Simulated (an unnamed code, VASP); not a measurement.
**Two plane-wave programs on Ir**

Contents of POSCAR:

```
Ir
1.0
    2.7141925539      0.0000000000      0.0000000000
   -1.3570962769      2.3505597024      0.0000000000
    0.0000000000      0.0000000000      4.4019813909
Ir
2
Direct
    0.3333333333      0.6666666667      0.2500000000
    0.6666666667      0.3333333333      0.7500000000
```

The input INCAR.step1:

```
ALGO = Normal
EDIFF = 1E-5
ENCUT = 520
GGA = PE
ISIF = 2
ISMEAR = -1
LASPH = T
LCHARG = F
LREAL = F
LWAVE = T
NBANDS = 16
NELM = 100
PREC = Accurate
SIGMA = 0.05
```

File INCAR.step2:

```
ALGO = Normal
EDIFF = 1E-6
ENCUT = 520
GGA = PE
HFSCREEN = 0.2079
ISIF = 2
ISMEAR = -1
ISTART = 1
LASPH = T
LCHARG = F
LHFCALC = T
LREAL = F
LWAVE = F
NBANDS = 16
NELM = 100
PREC = Accurate
PRECFOCK = Normal
SIGMA = 0.05
```

Contents of KPOINTS:

```
k-points
0
Gamma
  6 6 4
```

File input:

```
crystal:
  lattice:
    - [2.7141925539, 0.0, 0.0]
    - [-1.3570962769, 2.3505597024, 0.0]
    - [0.0, 0.0, 4.4019813909]
  atoms:
    - { symbol: Ir, position: [0.3333333333, 0.6666666667, 0.25] }
    - { symbol: Ir, position: [0.6666666667, 0.3333333333, 0.75] }
hamiltonian:
  xc: hse06
  pseudopotentials: { kind: paw }
kpoints:
  mp_grid: { grid: [6, 6, 4] }
scf:
  occupations: { method: fermi_dirac, width: 0.05 }
output:
  forces: true
  stress: true
  eigenvalues: true
```

Alike in both runs: task single point; functional HSE06; k mesh 6 × 6 × 4; occupations fermi-dirac, width 0.05 eV; no spin polarisation.

|  | VASP | unnamed code |
| --- | --- | --- |
| version | VASP 6.6.1 | unnamed code |
| potentials or method | VASP PAW PBE potentials, release 64 (Ir) | unnamed-code PAW |
| plane-wave cutoff (eV) | 520 | 420 |
| valence electrons in the cell | 18 | 34 |

The unnamed code gave:

- gap on the k mesh at the Fermi level (eV): none
- pressure (GPa): -0.6
- traceless stress, the component that is largest in VASP (GPa): -6.06

**Question.** Which values does VASP return?

**Answer.** gap on the k mesh at the Fermi level (eV): none; pressure (GPa): 2.1; traceless stress, the component that is largest in VASP (GPa): -5.96.

A gap of «none» marks a metal or a gap that the smearing closes. VASP's potentials hold 18 valence electrons a cell and the unnamed code's 34, so a difference there can come from the potentials and not from the codes.

The k mesh is coarse, so the values compare programs but aren't converged. Spin-orbit coupling is off throughout.

Run times:

- unnamed code: 8.7 s of wall time on 1 NVIDIA H100 GPU, with 2 threads of an AMD EPYC 7R13 (Zen 3).

Each time is that of a single run on a host shared with other jobs, which can slow it. A run may also have computed things that aren't shown. The unnamed code was a development build.
